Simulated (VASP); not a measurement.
HfN: elastic constants with LDA

The system is HfN.

```
CELL_PARAMETERS angstrom
0.00000 2.23407 2.23407
2.23407 0.00000 2.23407
2.23407 2.23407 0.00000
ATOMIC_POSITIONS crystal
Hf 0.00000 0.00000 0.00000
N 0.50000 0.50000 0.50000
```

| Item | Value |
| --- | --- |
| Program | VASP 6.6.1 |
| Task | elastic constants |
| Functional | LDA |
| Potentials or basis | VASP PAW LDA potentials, release 64 (Hf_pv, N) |
| Cutoff | 600 eV |
| k mesh | 16 × 16 × 16 |
| Occupations | gaussian, width 0.2 eV |
| Spin | no spin polarisation |
| Dipole correction | no |
| Ions in elastic constants | relaxed |
| Further INCAR settings | ALGO = Normal; EDIFF = 1e-08; NBANDS = 14; IBRION = 6; POTIM = 0.015; NSW = 1; ISIF = 3 |

| Item | Value |
| --- | --- |
| Elastic constants C11, C12, C44 | 682, 113, 132 GPa |
| Voigt bulk modulus | 303 GPa |
| Highest phonon frequency at Γ | 518 cm⁻¹ |

Phonon frequencies in cm⁻¹ (negative: imaginary):
```
              q point        frequencies
(0.000, 0.000, 0.000)  0 0 0 518 518 518
```

Elastic tensor in Voigt notation (GPa, in the Cartesian axes of the cell as first typed):
```
682 113 113   0   0   0
113 682 113   0   0   0
113 113 682   0   0   0
  0   0   0 132   0   0
  0   0   0   0 132   0
  0   0   0   0   0 132
```

Clamped-ion elastic tensor (GPa):
```
682 113 113   0   0   0
113 682 113   0   0   0
113 113 682   0   0   0
  0   0   0 132   0   0
  0   0   0   0 132   0
  0   0   0   0   0 132
```

Wall time 20 min on 1 thread of Intel(R) Xeon(R) 6975P-C (Granite Rapids) (shared host), peak memory 0.76 GiB.

Note on the elastic constants: the cell is under a tension of 1.3 GPa (a pressure of −1.3 GPa), the mean of the first three numbers on OUTCAR's first "in kB" line. By convention, VASP's IBRION = 6 tables give the curvature of the energy in logarithmic strain, while the moduli and stability follow from the slopes of stress against strain. In a stressed cell the two differ by the pressure in the nine constants of the upper-left block (C11, C12, …, C33). So 1.3 GPa was taken from those nine, and the others, such as C44, are unchanged. That makes C11 682 GPa in place of 684, and the Voigt bulk modulus 303 GPa in place of 304.

Caveat: the cell is under stress, which shifts elastic constants.
